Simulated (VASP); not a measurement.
Input of a VASP 6.6.1 run:

The input INCAR:

```
PREC     = Accurate       # precision mode
ENCUT    = 520            # plane-wave cutoff, eV
EDIFF    = 1E-6           # SCF threshold, eV
ISMEAR   = 0              # smearing method
SIGMA    = 0.05           # smearing width, eV
LREAL    = F              # projectors in reciprocal space
LASPH    = T              # aspherical terms in the spheres
NELM     = 120            # most SCF steps
ALGO     = Normal         # electronic algorithm
ISIF     = 2              # what is computed and relaxed
LWAVE    = F              # write WAVECAR
LCHARG   = T              # write CHGCAR
LDIPOL   = T            
IDIPOL   = 3            
DIPOL    = 0.5 0.5 0.256
GGA      = PE             # functional
IVDW     = 12             # dispersion correction
LELF     = T              # ELF
LVHAR    = T            
LVACPOTAV= T            
NBANDS   = 18             # bands
GGA_COMPAT= F            
NELMDL   = -8
```

File KPOINTS:

```
Automatic mesh
0
Gamma
  9 9 1
```

The input POSCAR:

```
HfO2
1.0
    3.2429183019      0.0000000000      0.0000000000
   -1.6214591509      2.8084496318      0.0000000000
    0.0000000000      0.0000000000     21.3941624576
Hf O
1 2
Direct
    0.0000000000      0.0000000000      0.2558427153
    0.3333333333      0.6666666667      0.3013476803
    0.6666666667      0.3333333333      0.2103377503
```

Potentials or basis: VASP PAW PBE potentials, release 64 (Hf_pv, O).

Run with:

```sh
$ cat potpaw_PBE.64/Hf_pv/POTCAR potpaw_PBE.64/O/POTCAR > POTCAR
$ mpirun -np 1 vasp_std > vasp.out
```

Question: Estimate the dispersion energy per atom.

Answer: -0.107 eV.

Question: What does it give for the band gap on the k mesh?

Answer: 4.88 eV, indirect (least direct gap 5.08 eV).

Question: What does it give for the largest force?

Answer: 0.208 eV/Å.

Forces in eV/Å, atoms in the order of the input:
```
Hf   0.000  0.000  0.000
O    0.000  0.000 -0.208
O    0.000  0.000  0.208
```

Caveat: spin-orbit coupling is left out, which moves the levels of the heavy elements.

Timing: the PBE+D3(BJ) single point behind this (3 atoms in its input) took 33 s of wall time on one MPI rank of Intel Xeon 6975P-C (Granite Rapids). The host was shared with other jobs.
